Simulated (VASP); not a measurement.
# Hf2ZrC3 (P3m1) in VASP: further runs, part 2 of 2

VASP 6.6.1. The steps go on from the part before.

**3. Single point, PBE**

INCAR

```
SYSTEM = Hf2ZrC3
PREC = Accurate
ENCUT = 600
EDIFF = 1E-6
ISMEAR = 0
SIGMA = 0.2
LREAL = .FALSE.
LASPH = .TRUE.
NELM = 120
ALGO = Normal
ISIF = 2
LWAVE = .FALSE.
LCHARG = .FALSE.
GGA = PE
NBANDS = 31
GGA_COMPAT = .FALSE.
```

KPOINTS

```
Automatic mesh
0
G
  5 5 3
  0 0 0
```

POSCAR

```
Hf2ZrC3
1.0
    3.2620998886      0.0000000000      0.0000000000
   -1.6310499443      2.8250613732      0.0000000000
    0.0000000000      0.0000000000      8.4946462618
Zr Hf C
1 2 3
Direct
    0.0000000000      0.0000000000      0.9779152201
    0.3333333333      0.6666666667      0.6553824898
    0.3333333333      0.6666666667      0.2884383009
    0.6666666667      0.3333333333      0.1234470618
    0.6666666667      0.3333333333      0.4806969072
    0.0000000000      0.0000000000      0.4741200402
```

Potentials or basis: VASP PAW PBE potentials, release 64 (Zr_sv, Hf_pv, C).

On the command line:

```sh
$ cat potpaw_PBE.64/Zr_sv/POTCAR potpaw_PBE.64/Hf_pv/POTCAR potpaw_PBE.64/C/POTCAR > POTCAR
$ mpirun -np 1 vasp_std > vasp.out
```

OUTCAR:

```text
SYSTEM = Hf2ZrC3
   PREC = Accurate
   ENCUT = 600
   EDIFF = 1E-6
   ISMEAR = 0
   LREAL = .FALSE.
   LASPH = .TRUE.
   NELM = 120
   ISIF = 2
   GGA = PE

 ion  position               nearest neighbor table
   1  0.000  0.000  0.978-   4 2.25   4 2.25   4 2.25   3 3.24   3 3.24   3 3.24   2 3.32   2 3.32
                             2 3.32
   2  0.333  0.667  0.655-   5 2.40   5 2.40   5 2.40   6 2.43   6 2.43   6 2.43   3 3.12   1 3.32
                             1 3.32   1 3.32
   3  0.333  0.667  0.288-   4 2.35   4 2.35   4 2.35   6 2.46   6 2.46   6 2.46   5 2.49   5 2.49
                             5 2.49   2 3.12   1 3.24   1 3.24   1 3.24
   4  0.667  0.333  0.123-   1 2.25   1 2.25   1 2.25   3 2.35   3 2.35   3 2.35
   5  0.667  0.333  0.481-   6 1.88   6 1.88   6 1.88   2 2.40   2 2.40   2 2.40   3 2.49   3 2.49
                             3 2.49
   6  0.000  0.000  0.474-   5 1.88   5 1.88   5 1.88   2 2.43   2 2.43   2 2.43   3 2.46   3 2.46
                             3 2.46

  LATTYP: Found a hexagonal cell.
 ALAT       =     3.2620998886
 C/A-ratio  =     2.6040423506

  Lattice vectors:

 A1 = (   3.2620998886,   0.0000000000,   0.0000000000)
 A2 = (  -1.6310499443,   2.8250613732,   0.0000000000)
 A3 = (   0.0000000000,   0.0000000000,   8.4946462618)

Analysis of symmetry for initial positions (statically):
=====================================================================
 Subroutine PRICEL returns:
 Original cell was already a primitive cell.

 Routine SETGRP: Setting up the symmetry group for a
 hexagonal supercell.

 Subroutine GETGRP returns: Found  6 space group operations
 (whereof  6 operations were pure point group operations)
 out of a pool of 24 trial point group operations.

The static configuration has the point symmetry C_3v.

Analysis of symmetry for dynamics (positions and initial velocities):
[... 127 lines left out ...]
  volume/ion in A,a.u.               =      13.05        88.05
  Fermi-wavevector in a.u.,A,eV,Ry     =   1.351042  2.553100 24.834918  1.825315
  Thomas-Fermi vector in A             =   2.478497
   LORBIT       =      0    0 simple, 1 ext, 2 COOP (PROOUT), +10 PAW based schemes
   GGA     = PE    functional components
   LHFCALC =     F    Hartree Fock is set to
   AEXX    =    0.0000 exact exchange contribution
   IVDW    =     0    specifies the selected vdW correction
   LEPSILON=     F    determine dielectric tensor
   LRPA    =     F    only Hartree local field effects (RPA)
 non-spin polarized calculation
 Gauss-broadening in eV      SIGMA  =   0.20
  energy-cutoff  :      600.00
  volume of cell :       78.28
 maximum number of plane-waves:      2668
 NGX is ok and might be reduce to    28

 number of electron      43.9999999 magnetization

 Free energy of the ion-electron system (eV)
  ---------------------------------------------------
  ext. energy  EPLUGINS =         0.00000000
  ---------------------------------------------------
  free energy    TOTEN  =       -56.05092982 eV

  energy without entropy =      -55.99458619  energy(sigma->0) =      -56.02275800

 E-fermi :   7.7904     XC(G=0): -12.1115

 val. band max:        7.7863540291   @ k =   0.2000  -0.0000   0.0000
 cond. band min:       8.1512890387   @ k =   0.2000   0.2000   0.0000
 fundamental gap:      0.3649350096
 Fermi energy:         7.7903813746

 k-point     1 :       0.0000    0.0000    0.0000
  band No.  band energies     occupation
      1     -40.6610      2.00000
      2     -23.1211      2.00000
      3     -22.7465      2.00000
      4     -22.6636      2.00000
      5     -22.6636      2.00000
      6     -22.6040      2.00000
[... 397 lines left out ...]
     30      13.0310      0.00000
     31      13.3135      0.00000

------------------------ aborting loop because EDIFF is reached ----------------------------------------

  FORCE on cell =-STRESS in cart. coord.  units (eV):
  Direction    XX          YY          ZZ          XY          YZ          ZX
  --------------------------------------------------------------------------------------
  -------------------------------------------------------------------------------------
  Total       -0.3704032     -0.3704032     -0.3138656      0.0000000     -0.0000000      0.0000000
  in kB       -7.5807970     -7.5807970     -6.4236796      0.0000000     -0.0000000      0.0000000
  external PRESSURE =      -7.1950912 kB  Pullay stress =       0.0000000 kB

 VOLUME and BASIS-vectors are now :
 -----------------------------------------------------------------------------
  energy-cutoff  :      600.00
  volume of cell :       78.28
      direct lattice vectors                 reciprocal lattice vectors
     3.262099889  0.000000000  0.000000000     0.306551005  0.176987305  0.000000000
    -1.631049944  2.825061373  0.000000000     0.000000000  0.353974611  0.000000000
     0.000000000  0.000000000  8.494646262     0.000000000  0.000000000  0.117721206

 POSITION                                       TOTAL-FORCE (eV/Angst)
 -----------------------------------------------------------------------------------
      0.00000      0.00000      8.30704         0.000000      0.000000     -0.012830
     -0.00000      1.88337      5.56724         0.000000     -0.000000     -0.095332
     -0.00000      1.88337      2.45018        -0.000000     -0.000000      0.053465
      1.63105      0.94169      1.04864         0.000000     -0.000000      0.064681
      1.63105      0.94169      4.08335        -0.000000      0.000000     -0.012383
      0.00000      0.00000      4.02748        -0.000000      0.000000      0.002399
 -----------------------------------------------------------------------------------
    total drift:                               -0.000000     -0.000000     -0.000558

  FREE ENERGIE OF THE ION-ELECTRON SYSTEM (eV)
  ---------------------------------------------------
  free  energy   TOTEN  =       -56.0509298192 eV

  energy  without entropy=      -55.9945861870  energy(sigma->0) =      -56.02275800
```

stdout:

```text
POSCAR found type information on POSCAR ZrHfC
 POSCAR found :  3 types and       6 ions
 scaLAPACK will be used
 LDA part: xc-table for (Slater+PW92), standard interpolation
 POSCAR, INCAR and KPOINTS ok, starting setup
 FFT: planning ... GRIDC
 FFT: planning ... GRID_SOFT
 FFT: planning ... GRID
 WAVECAR not read
 entering main loop
```

Run time: 32 s. Hardware: 1 thread of Intel Xeon 8481C, shared host; peak memory 0.24 GiB.

Results:

```yaml
Free_energy: -56.0509 eV
Pressure: -0.7 GPa
Largest_force: 0.095 eV/Å
Band_gap_on_the_k_mesh: zero (bands 22 and 23 overlap by 0.85 eV)
```

Forces in eV/Å, atoms in the order of the input:
```
Zr   0.000  0.000 -0.013
Hf   0.000  0.000 -0.095
Hf   0.000  0.000  0.053
C    0.000  0.000  0.065
C    0.000  0.000 -0.012
C    0.000  0.000  0.002
```

Stress tensor (GPa, compression positive):
```
-0.76  0.00  0.00
 0.00 -0.76  0.00
 0.00  0.00 -0.64
```

Caveat: the k points lie up to 0.44 Å⁻¹ apart, too coarse for converged energies and pressures of a metal; spin-orbit coupling is left out, which moves the levels of the heavy elements.

**4. Single point, PBE**

This run uses another cell than the first one, of 17.52 Å³/atom.

INCAR

```
PREC = Accurate
ENCUT = 600
EDIFF = 1E-6
ISMEAR = 0
SIGMA = 0.2
LREAL = F
LASPH = T
NELM = 120
ALGO = Normal
ISIF = 2
LWAVE = F
LCHARG = F
GGA = PE
NBANDS = 31
GGA_COMPAT = F
```

KPOINTS

```
Automatic mesh
0
Gamma
  4 4 3
```

POSCAR

```
Hf2ZrC3
1.0
    3.9549171806      0.0000000025      0.0000000000
   -1.9774585925      3.4250587469      0.0000000000
    0.0000000000      0.0000000000      7.7583656931
Zr Hf C
1 2 3
Direct
    0.6666666667      0.3333333333      0.1513441250
    0.6666666667      0.3333333333      0.7288658122
    0.0000000000      0.0000000000      0.4414078273
    0.4549762430      0.5450237570      0.9382125552
    0.4549762430      0.9099524860      0.9382125552
    0.0900475140      0.5450237570      0.9382125552
```

Potentials or basis: VASP PAW PBE potentials, release 64 (Zr_sv, Hf_pv, C).

On the command line:

```sh
$ cat potpaw_PBE.64/Zr_sv/POTCAR potpaw_PBE.64/Hf_pv/POTCAR potpaw_PBE.64/C/POTCAR > POTCAR
$ mpirun -np 1 vasp_std > vasp.out
```

OUTCAR:

```text
PREC = Accurate
   ENCUT = 600
   EDIFF = 1E-6
   ISMEAR = 0
   LREAL = F
   LASPH = T
   NELM = 120
   ISIF = 2
   GGA = PE

 ion  position               nearest neighbor table
   1  0.667  0.333  0.151-   5 2.20   6 2.20   4 2.20   3 3.21   3 3.21   3 3.21   2 3.28
   2  0.667  0.333  0.729-   5 2.18   6 2.18   4 2.18   3 3.19   3 3.19   3 3.19   1 3.28
   3  0.000  0.000  0.441-   2 3.19   2 3.19   2 3.19   1 3.21   1 3.21   1 3.21
   4  0.455  0.545  0.938-   5 1.44   6 1.44   2 2.18   1 2.20
   5  0.455  0.910  0.938-   6 1.44   4 1.44   2 2.18   1 2.20
   6  0.090  0.545  0.938-   5 1.44   4 1.44   2 2.18   1 2.20

  LATTYP: Found a hexagonal cell.
 ALAT       =     3.9549171806
 C/A-ratio  =     1.9617011783

  Lattice vectors:

 A1 = (   3.9549171806,   0.0000000025,   0.0000000000)
 A2 = (  -1.9774585925,   3.4250587469,   0.0000000000)
 A3 = (   0.0000000000,   0.0000000000,   7.7583656931)

Analysis of symmetry for initial positions (statically):
=====================================================================
 Subroutine PRICEL returns:
[... 167 lines left out ...]
 cond. band min:       4.7460325746   @ k =   0.5000   0.0000   0.0000
 fundamental gap:      0.0914496509
 Fermi energy:         4.7400419048

 k-point     1 :       0.0000    0.0000    0.0000
  band No.  band energies     occupation
      1     -43.7940      2.00000
      2     -26.4458      2.00000
      3     -26.3610      2.00000
      4     -26.3610      2.00000
      5     -25.6331      2.00000
      6     -25.6331      2.00000
[... 295 lines left out ...]
     30       8.0485      0.00000
     31       8.2037      0.00000

------------------------ aborting loop because EDIFF is reached ----------------------------------------

  FORCE on cell =-STRESS in cart. coord.  units (eV):
  Direction    XX          YY          ZZ          XY          YZ          ZX
  --------------------------------------------------------------------------------------
  -------------------------------------------------------------------------------------
  Total       -0.0990024     -0.0990024     -0.4244165      0.0000000     -0.0000000      0.0000000
  in kB       -1.5093180     -1.5093180     -6.4703404      0.0000000     -0.0000000      0.0000000
  external PRESSURE =      -3.1629921 kB  Pullay stress =       0.0000000 kB

 VOLUME and BASIS-vectors are now :
 -----------------------------------------------------------------------------
  energy-cutoff  :      600.00
  volume of cell :      105.09
      direct lattice vectors                 reciprocal lattice vectors
     3.954917181  0.000000003  0.000000000     0.252849795  0.145982898  0.000000000
    -1.977458592  3.425058747  0.000000000    -0.000000000  0.291965795  0.000000000
     0.000000000  0.000000000  7.758365693     0.000000000  0.000000000  0.128893125

 POSITION                                       TOTAL-FORCE (eV/Angst)
 -----------------------------------------------------------------------------------
      1.97746      1.14169      1.17418        -0.000000      0.000000      0.033404
      1.97746      1.14169      5.65481         0.000000      0.000000      0.086152
      0.00000      0.00000      3.42460         0.000000      0.000000      0.014290
      0.72163      1.86674      7.27900         0.078330     -0.045224     -0.044615
     -0.00000      3.11664      7.27900        -0.000000      0.090448     -0.044615
     -0.72163      1.86674      7.27900        -0.078330     -0.045224     -0.044615
 -----------------------------------------------------------------------------------
    total drift:                               -0.000000      0.000000     -0.000080

  FREE ENERGIE OF THE ION-ELECTRON SYSTEM (eV)
  ---------------------------------------------------
  free  energy   TOTEN  =       -50.8736702027 eV

  energy  without entropy=      -50.8284783056  energy(sigma->0) =      -50.85107425
```

OSZICAR:

```text
N       E                     dE             d eps       ncg     rms          rms(c)
DAV:   1     0.283973381284E+03    0.28397E+03   -0.25255E+04   558   0.151E+03
DAV:   2    -0.365688954799E+02   -0.32054E+03   -0.30749E+03   677   0.371E+02
DAV:   3    -0.595456681935E+02   -0.22977E+02   -0.22405E+02   860   0.737E+01
DAV:   4    -0.609181921787E+02   -0.13725E+01   -0.13672E+01   806   0.146E+01
DAV:   5    -0.609613719787E+02   -0.43180E-01   -0.43170E-01   789   0.210E+00    0.598E+01
DAV:   6    -0.538807175823E+02    0.70807E+01   -0.99513E+01   613   0.320E+01    0.388E+01
DAV:   7    -0.523401929437E+02    0.15405E+01   -0.48083E+01   721   0.202E+01    0.267E+01
DAV:   8    -0.509188737570E+02    0.14213E+01   -0.56025E+00   707   0.880E+00    0.475E+00
DAV:   9    -0.508968170960E+02    0.22057E-01   -0.11723E+00   789   0.413E+00    0.410E+00
DAV:  10    -0.508804805126E+02    0.16337E-01   -0.12165E-01   674   0.142E+00    0.321E+00
DAV:  11    -0.508787187994E+02    0.17617E-02   -0.67781E-03   757   0.385E-01    0.231E+00
DAV:  12    -0.508737413521E+02    0.49774E-02   -0.27664E-02   720   0.623E-01    0.344E-01
DAV:  13    -0.508737569986E+02   -0.15647E-04   -0.14834E-03   732   0.183E-01    0.261E-01
DAV:  14    -0.508736810418E+02    0.75957E-04   -0.29464E-04   716   0.756E-02    0.978E-02
DAV:  15    -0.508736722298E+02    0.88120E-05   -0.44907E-05   756   0.338E-02    0.519E-02
DAV:  16    -0.508736716425E+02    0.58731E-06   -0.12779E-05   805   0.148E-02    0.230E-02
DAV:  17    -0.508736701401E+02    0.15024E-05   -0.71911E-06   620   0.103E-02    0.663E-03
DAV:  18    -0.508736702027E+02   -0.62591E-07   -0.50466E-07   433   0.355E-03
   1 F= -.50873670E+02 E0= -.50851074E+02  d E =-.451919E-01
```

stdout:

```text
POSCAR found type information on POSCAR ZrHfC
 POSCAR found :  3 types and       6 ions
 scaLAPACK will be used
 LDA part: xc-table for (Slater+PW92), standard interpolation
 POSCAR, INCAR and KPOINTS ok, starting setup
 FFT: planning ... GRIDC
 FFT: planning ... GRID_SOFT
 FFT: planning ... GRID
 WAVECAR not read
 entering main loop
```

It took 44 s on 1 thread of Intel Xeon 8481C, shared host; peak memory 0.25 GiB.

Results:

```
Free energy            : -50.8737 eV
Pressure               : -0.3 GPa
Largest force          : 0.101 eV/Å
Band gap on the k mesh : 0.09 eV
```

Forces in eV/Å, atoms in the order of the input:
```
Zr   0.000  0.000  0.033
Hf   0.000  0.000  0.086
Hf   0.000  0.000  0.014
C    0.078 -0.045 -0.045
C    0.000  0.090 -0.045
C   -0.078 -0.045 -0.045
```

Caveat: the k points lie up to 0.46 Å⁻¹ apart; spin-orbit coupling is left out, which moves the levels of the heavy elements. A k mesh can miss the band edges.

**5. The runs side by side**

```tsv
cell	k mesh	gap on the mesh (eV)	pressure (GPa)	largest force (eV/Å)
a = 3.264, b = 3.264, c = 8.494 Å, angles 90.0, 90.0, 120.0°, 6 atoms, atomic positions A	5 × 5 × 3	none	-0.8	0.08
a = 3.262, b = 3.262, c = 8.495 Å, angles 90.0, 90.0, 120.0°, 6 atoms, atomic positions B	5 × 5 × 3	none	-0.7	0.10
a = 3.955, b = 3.955, c = 7.758 Å, angles 90.0, 90.0, 120.0°, 6 atoms, atomic positions C	4 × 4 × 3	0.09	-0.3	0.10
```

Alike in all rows: task single point; level PBE; potentials or basis VASP PAW PBE potentials, release 64 (Zr_sv, Hf_pv, C); no spin polarisation; cutoff (eV) 600; smearing gaussian 0.2 eV.

Caveats: all runs use coarse meshes; spin-orbit coupling is left out, which moves the levels of the heavy elements.

Absolute energies hang on the potentials; compare differences alone.

The gap in the log of VASP goes by the Fermi energy; the results here count the filled bands.